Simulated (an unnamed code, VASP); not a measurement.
Two plane-wave programs on MgH

```
Mg H
1.0
     3.36268    0.00000    0.00000
     0.00000    3.36268    0.00000
     0.00000    0.00000    4.51626
Mg H
2 2
Direct
  0.00000 0.50000 0.00000
  0.50000 0.00000 0.50000
  0.50000 0.50000 0.25000
  0.50000 0.50000 0.75000
```

Change from the starting cell: ordered vacancies on the anion sites of fluorite (P4_2/mmc, No. 131).

Alike in both runs: functional PBE; k mesh 6 × 6 × 4; occupations gaussian, width 0.1 eV; no spin polarisation.

The unnamed code relaxed the structure, and its values are those at the end. VASP's run is a single point on that final structure, the one shown.

```csv
,VASP,unnamed code
version,VASP 6.6.1,unnamed code
potentials or method,"VASP PAW PBE potentials, release 64 (Mg, H)","scalar-relativistic, plane waves, PAW"
plane-wave cutoff (eV),520,420
valence electrons in the cell,6,22
```

```tsv
	VASP	unnamed code	unnamed code less VASP
gap on the k mesh at the Fermi level (eV)	none	none	-
pressure (GPa)	-0.3	0.0	+0.26
```

A gap of «none» marks a metal or a gap that the smearing closes. VASP's potentials hold 6 valence electrons a cell and the unnamed code's 22, so a difference there can come from the potentials and not from the codes.

Time and hardware:

- unnamed code: 4.8 s of wall time on 1 thread of an Arm Neoverse V1, started by `dft run input.yaml --threads 1 --pin off --max-ram 2048MiB --backend cpu --events-out ev --progress --plain --runs-dir out`.

Each time is that of a single run on a shared host, so it is rough. The unnamed code's time covers its whole relaxation, of 4 steps. The unnamed code was a development build. These times show the scale of the cost.
